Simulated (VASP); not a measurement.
# InAs in VASP: a series of runs

InAs is run at these levels: PBE+D3(BJ); tasks: single point.

Everything below comes from runs of VASP 6.6.1. Logs are shortened: lines on timing, memory, paths and dates and some standing lists are left out, and cuts for length are marked.

**1. The cell of the first run**

The cell holds a slab with vacuum, 4 atoms: a = 4.335 Å, b = 4.335 Å, c = 18.839 Å, α = 90.00°, β = 90.00°, γ = 120.00°.

**2. Single point, PBE+D3(BJ) (layers slid over each other)**

INCAR

```
SYSTEM = InAs
PREC     = Accurate       ! precision mode
ENCUT    = 400            ! plane-wave cutoff, eV
EDIFF    = 1E-6           ! SCF threshold, eV
ISMEAR   = 0              ! smearing method
SIGMA    = 0.05           ! smearing width, eV
LREAL    = .False.        ! projectors in reciprocal space
LASPH    = .True.         ! aspherical terms in the spheres
NELM     = 120            ! most SCF steps
ALGO     = Normal         ! electronic algorithm
ISIF     = 2              ! what is computed and relaxed
LWAVE    = .False.        ! write WAVECAR
LCHARG   = .False.        ! write CHGCAR
LDIPOL   = .True.       
IDIPOL   = 3            
DIPOL    = 0.5 0.5 0.398
GGA      = PE             ! functional
IVDW     = 12             ! dispersion correction
NBANDS   = 26             ! bands
GGA_COMPAT= .False.      
NELMDL   = -8
```

KPOINTS

```
Automatic mesh
0
Gamma
  6 6 1
  0 0 0
```

POSCAR

```
InAs
1.0
    4.3353547912      0.0000000000      0.0000000000
   -2.1676773956      3.7545273836      0.0000000000
    0.0000000000      0.0000000000     18.8390652132
In As
2 2
Direct
    0.3333333333      0.6666666667      0.2744049425
    1.5555555556     -0.5555555556      0.5562412516
    0.6666666667      0.3333333333      0.2388653550
    1.2222222222     -0.2222222222      0.5207016641
```

Potentials or basis: VASP PAW PBE potentials, release 64 (In_d, As).

Launch:

```sh
> cat potpaw_PBE.64/In_d/POTCAR potpaw_PBE.64/As/POTCAR > POTCAR
> mpirun -np 1 vasp_std > vasp.out
```

OUTCAR:

```text
SYSTEM = InAs
   PREC = Accurate
   ENCUT = 400
   EDIFF = 1E-6
   ISMEAR = 0
   LREAL = .False.
   LASPH = .True.
   NELM = 120
   ISIF = 2
   GGA = PE
   IVDW = 12
   NELMDL = -8
 IVDW          = 12

 ion  position               nearest neighbor table
   1  0.333  0.667  0.274-   3 2.59   3 2.59   3 2.59
   2  0.556  0.444  0.556-   4 2.59   4 2.59   4 2.59
   3  0.667  0.333  0.239-   1 2.59   1 2.59   1 2.59
   4  0.222  0.778  0.521-   2 2.59   2 2.59   2 2.59

  LATTYP: Found a hexagonal cell.
 ALAT       =     4.3353547912
 C/A-ratio  =     4.3454494777

  Lattice vectors:

 A1 = (   4.3353547912,   0.0000000000,   0.0000000000)
 A2 = (  -2.1676773956,   3.7545273836,   0.0000000000)
 A3 = (   0.0000000000,   0.0000000000,  18.8390652132)

Analysis of symmetry for initial positions (statically):
=====================================================================
 Subroutine PRICEL returns:
 Original cell was already a primitive cell.

 Routine SETGRP: Setting up the symmetry group for a
 hexagonal supercell.

 Subroutine GETGRP returns: Found  2 space group operations
 (whereof  2 operations were pure point group operations)
 out of a pool of 24 trial point group operations.

The static configuration has the point symmetry C_1h.

Analysis of symmetry for dynamics (positions and initial velocities):
=====================================================================
 Subroutine PRICEL returns:
 Original cell was already a primitive cell.

 Routine SETGRP: Setting up the symmetry group for a
 hexagonal supercell.

 Subroutine GETGRP returns: Found  2 space group operations
 (whereof  2 operations were pure point group operations)
 out of a pool of 24 trial point group operations.

The dynamic configuration has the point symmetry C_1h.

 Subroutine INISYM returns: Found  2 space group operations
 (whereof  2 operations are pure point group operations),
 and found     1 'primitive' translations

----------------------------------------------------------------------------------------

                                     Primitive cell

  volume of cell :     306.6474

  direct lattice vectors                    reciprocal lattice vectors
     4.335354791  0.000000000  0.000000000     0.230661629  0.133172554  0.000000000
    -2.167677396  3.754527384  0.000000000     0.000000000  0.266345108  0.000000000
     0.000000000  0.000000000 18.839065213     0.000000000  0.000000000  0.053081190

  length of vectors
     4.335354791  4.335354791 18.839065213     0.266345108  0.266345108  0.053081190

  position of ions in fractional coordinates (direct lattice)
     0.333333333  0.666666667  0.274404942
     0.555555556  0.444444444  0.556241252
     0.666666667  0.333333333  0.238865355
     0.222222222  0.777777778  0.520701664

  ion indices of the primitive-cell ions
   primitive index   ion index
                 1           1
                 2           2
                 3           3
                 4           4

----------------------------------------------------------------------------------------

 KPOINTS: Automatic mesh

Automatic generation of k-mesh.
 Grid dimensions read from file:
 generate k-points for:    6    6    1

 Generating k-lattice:

  Cartesian coordinates                     Fractional coordinates (reciprocal lattice)
     0.038443605  0.022195426  0.000000000     0.166666667 -0.000000000  0.000000000
     0.000000000  0.044390851  0.000000000     0.000000000  0.166666667  0.000000000
     0.000000000  0.000000000  0.053081190     0.000000000  0.000000000  1.000000000

  Length of vectors
     0.044390851  0.044390851  0.053081190

  Shift w.r.t. Gamma in fractional coordinates (k-lattice)
     0.000000000  0.000000000  0.000000000

 Subroutine IBZKPT returns following result:
 ===========================================

 Found     13 irreducible k-points:

 Following reciprocal coordinates:
            Coordinates               Weight
  0.000000  0.000000  0.000000      1.000000
  0.166667  0.000000  0.000000      4.000000
 -0.166667  0.166667  0.000000      2.000000
  0.333333  0.000000  0.000000      4.000000
 -0.333333  0.333333  0.000000      2.000000
  0.500000  0.000000  0.000000      2.000000
  0.500000  0.500000  0.000000      1.000000
  0.166667  0.166667  0.000000      2.000000
 -0.166667  0.333333  0.000000      4.000000
  0.333333  0.166667  0.000000      4.000000
 -0.166667  0.500000  0.000000      4.000000
  0.500000  0.333333  0.000000      4.000000
  0.333333  0.333333  0.000000      2.000000
   k-points           NKPTS =     13   k-points in BZ     NKDIM =     13   number of bands    NBANDS=     26
   number of dos      NEDOS =    301   number of ions     NIONS =      4
   total plane-waves  NPLWV =  98784
   dimension x,y,z NGX =    28 NGY =   28 NGZ =  126
   dimension x,y,z NGXF=    56 NGYF=   56 NGZF=  252
   ions per type =               2   2
   NGX,Y,Z   is equivalent  to a cutoff of  10.74, 10.74, 11.12 a.u.
   NGXF,Y,Z  is equivalent  to a cutoff of  21.47, 21.47, 22.24 a.u.
 SYSTEM =  InAs
   PREC   = accura    normal or accurate (medium, high low for compatibility)
   ISTART =      0    job   : 0-new  1-cont  2-samecut
   ICHARG =      2    charge: 1-file 2-atom 10-const
   ISPIN  =      1    spin polarized calculation?
   LNONCOLLINEAR =      F non collinear calculations
   LSORBIT =      F    spin-orbit coupling
   LASPH  =      T    aspherical Exc in radial PAW
   ENCUT  =  400.0 eV  29.40 Ry    5.42 a.u.   7.07  7.07 30.72*2*pi/ulx,y,z
   NELM   =    120;   NELMIN=  2; NELMDL= -8     # of ELM steps
   EDIFF  = 0.1E-05   stopping-criterion for ELM
   LREAL  =      F    real-space projection
   EDIFFG = 0.1E-04   stopping-criterion for IOM
   NSW    =      0    number of steps for IOM
   IBRION =     -1    ionic relax: 0-MD 1-quasi-New 2-CG
   NFREE  =      0    steps in history (QN), initial steepest desc. (CG)
   ISIF   =      2    stress and relaxation
   ISYM   =      2    0-nonsym 1-usesym 2-fastsym
   POTIM  = 0.5000    time-step for ionic-motion
   TEBEG  =    0.0;   TEEND  =   0.0 temperature during run
   PSTRESS=    0.0 pullay stress
   NELECT =      36.0000    total number of electrons
   NUPDOWN=      -1.0000    fix difference up-down
   EMIN   =  10.00;   EMAX   =-10.00  energy-range for DOS
   EFERMI =   0.00;   METHOD = LEGACY
   ISMEAR =     0;   SIGMA  =   0.05  broadening in eV -4-tet -1-fermi 0-gaus
   EFERMI_NEDOS =   21; number of points for ismear=-14 and -15
   IALGO  =     38    algorithm
   IMIX   =      4    mixing-type and parameters
     AMIX     =   0.40;   BMIX     =  1.00
     AMIX_MAG =   1.60;   BMIX_MAG =  1.00
  volume/ion in A,a.u.               =      76.66       517.34
  Fermi-wavevector in a.u.,A,eV,Ry     =   0.801609  1.514821  8.742790  0.642577
  Thomas-Fermi vector in A             =   1.909129
   LORBIT       =      0    0 simple, 1 ext, 2 COOP (PROOUT), +10 PAW based schemes
   GGA     = PE    functional components
   LHFCALC =     F    Hartree Fock is set to
   AEXX    =    0.0000 exact exchange contribution
   IVDW    =    12    specifies the selected vdW correction
   LEPSILON=     F    determine dielectric tensor
   LRPA    =     F    only Hartree local field effects (RPA)
 non-spin polarized calculation
 Gauss-broadening in eV      SIGMA  =   0.05
  energy-cutoff  :      400.00
  volume of cell :      306.65
 maximum number of plane-waves:      5613
   NGX = 15   NGY = 15   NGZ = 61

 number of electron      36.0000004 magnetization

 dipolmoment           0.000000      0.000000     -0.157802 electrons x Angstroem

 Free energy of the ion-electron system (eV)
  ---------------------------------------------------
  ext. energy  EPLUGINS =         0.00000000
  ---------------------------------------------------
  free energy    TOTEN  =       -13.83079461 eV

  energy without entropy =      -13.82958118  energy(sigma->0) =      -13.83018790

 E-fermi :  -1.3064     XC(G=0):  -4.2690

 val. band max:       -1.3540467543   @ k =   0.0000   0.0000   0.0000
 cond. band min:      -1.2747618580   @ k =   0.0000   0.0000   0.0000
 fundamental gap:      0.0792848964
 Fermi energy:        -1.3063651079

 k-point     1 :       0.0000    0.0000    0.0000
  band No.  band energies     occupation
      1     -16.2185      2.00000
      2     -16.1042      2.00000
      3     -16.1040      2.00000
      4     -16.0184      2.00000
      5     -16.0180      2.00000
      6     -15.4413      2.00000
[... 18 lines left out ...]
     25       2.9829      0.00000
     26       3.6405      0.00000

 k-point     2 :       0.1667    0.0000    0.0000
  band No.  band energies     occupation
      1     -16.2141      2.00000
      2     -16.1134      2.00000
      3     -16.0995      2.00000
      4     -16.0225      2.00000
      5     -16.0094      2.00000
      6     -15.4375      2.00000
[... 18 lines left out ...]
     25       3.4257      0.00000
     26       3.6439      0.00000

 k-point     3 :      -0.1667    0.1667    0.0000
  band No.  band energies     occupation
      1     -16.2142      2.00000
      2     -16.1134      2.00000
      3     -16.0995      2.00000
      4     -16.0222      2.00000
      5     -16.0097      2.00000
      6     -15.4374      2.00000
[... 18 lines left out ...]
     25       3.4478      0.00000
     26       3.6400      0.00000

 k-point     4 :       0.3333    0.0000    0.0000
  band No.  band energies     occupation
      1     -16.2175      2.00000
      2     -16.1207      2.00000
      3     -16.0938      2.00000
      4     -16.0303      2.00000
      5     -15.9881      2.00000
      6     -15.4420      2.00000
[... 18 lines left out ...]
     25       4.3942      0.00000
     26       4.9556      0.00000

 k-point     5 :      -0.3333    0.3333    0.0000
  band No.  band energies     occupation
      1     -16.2178      2.00000
      2     -16.1205      2.00000
      3     -16.0938      2.00000
      4     -16.0300      2.00000
      5     -15.9883      2.00000
      6     -15.4416      2.00000
[... 18 lines left out ...]
     25       4.3804      0.00000
     26       4.9386      0.00000

 k-point     6 :       0.5000    0.0000    0.0000
  band No.  band energies     occupation
      1     -16.2250      2.00000
      2     -16.1190      2.00000
      3     -16.0923      2.00000
      4     -16.0336      2.00000
      5     -15.9760      2.00000
      6     -15.4500      2.00000
[... 108 lines left out ...]
 k-point    10 :       0.3333    0.1667    0.0000
  band No.  band energies     occupation
      1     -16.2167      2.00000
      2     -16.1213      2.00000
      3     -16.0951      2.00000
      4     -16.0309      2.00000
      5     -15.9826      2.00000
      6     -15.4418      2.00000
[... 18 lines left out ...]
     25       4.4926      0.00000
     26       4.8107      0.00000

 k-point    11 :      -0.1667    0.5000    0.0000
  band No.  band energies     occupation
      1     -16.2168      2.00000
      2     -16.1213      2.00000
      3     -16.0951      2.00000
      4     -16.0308      2.00000
      5     -15.9826      2.00000
      6     -15.4417      2.00000
[... 18 lines left out ...]
     25       4.5888      0.00000
     26       4.6866      0.00000

 k-point    12 :       0.5000    0.3333    0.0000
  band No.  band energies     occupation
      1     -16.2170      2.00000
      2     -16.1212      2.00000
      3     -16.0951      2.00000
      4     -16.0306      2.00000
      5     -15.9828      2.00000
      6     -15.4414      2.00000
[... 18 lines left out ...]
     25       4.5007      0.00000
     26       4.7972      0.00000

 k-point    13 :       0.3333    0.3333    0.0000
  band No.  band energies     occupation
      1     -16.2123      2.00000
      2     -16.1216      2.00000
      3     -16.0976      2.00000
      4     -16.0289      2.00000
      5     -15.9849      2.00000
      6     -15.4373      2.00000
[... 18 lines left out ...]
     25       4.3953      0.00000
     26       4.7610      0.00000

------------------------ aborting loop because EDIFF is reached ----------------------------------------

 vacuum level on the upper side and lower side of the slab       (xc-potential included)        -0.885         0.799

 Edisp (eV)   -0.64504

 E8    (eV) :    -0.3046

  FORCE on cell =-STRESS in cart. coord.  units (eV):
  Direction    XX          YY          ZZ          XY          YZ          ZX
  --------------------------------------------------------------------------------------
  -------------------------------------------------------------------------------------
  Total      -0.00118     0.01884    -0.56704     0.01734    -0.02049     0.03549
  in kB      -0.00616     0.09844    -2.96268     0.09058    -0.10705     0.18541
  external pressure =       -0.96 kB  Pullay stress =        0.00 kB

 VOLUME and BASIS-vectors are now :
 -----------------------------------------------------------------------------
  energy-cutoff  :      400.00
  volume of cell :      306.65
      direct lattice vectors                 reciprocal lattice vectors
     4.335354791  0.000000000  0.000000000     0.230661629  0.133172554  0.000000000
    -2.167677396  3.754527384  0.000000000     0.000000000  0.266345108  0.000000000
     0.000000000  0.000000000 18.839065213     0.000000000  0.000000000  0.053081190

 POSITION                                       TOTAL-FORCE (eV/Angst)
 -----------------------------------------------------------------------------------
     -0.00000      2.50302      5.16953        -0.007483      0.004320      0.120683
      1.44512      1.66868     10.47907         0.001836     -0.001060     -0.046603
      2.16768      1.25151      4.50000        -0.000013      0.000008     -0.013740
     -0.72256      2.92019      9.80953         0.005660     -0.003268     -0.060341
 -----------------------------------------------------------------------------------
    total drift:                               -0.000302      0.000175     -0.001421

  FREE ENERGIE OF THE ION-ELECTRON SYSTEM (eV)
  ---------------------------------------------------
  free  energy   TOTEN  =       -14.4758335917 eV

  energy  without entropy=      -14.4746201667  energy(sigma->0) =      -14.47522688

 vacuum level on the upper side and lower side of the slab         2.267         4.054
```

Wall time 2.8 min (1 thread of Intel Xeon (Emerald Rapids), shared host); peak memory 0.33 GiB.

Results:

- Free energy: -14.4758 eV
- Largest force: 0.121 eV/Å
- Band gap on the k mesh: 0.08 eV
- Dispersion energy per atom: -0.161 eV

Forces on the atoms (eV/Å):
```
In  -0.007  0.004  0.121
In   0.002 -0.001 -0.047
As   0.000  0.000 -0.014
As   0.006 -0.003 -0.060
```

Caveat: the cell differs from its parent crystal (layers slid over each other); semilocal functionals underestimate gaps, and a narrow one can read as zero; spin-orbit coupling is left out, which moves the levels of the heavy elements.

(Continued in part 2 of 3.)
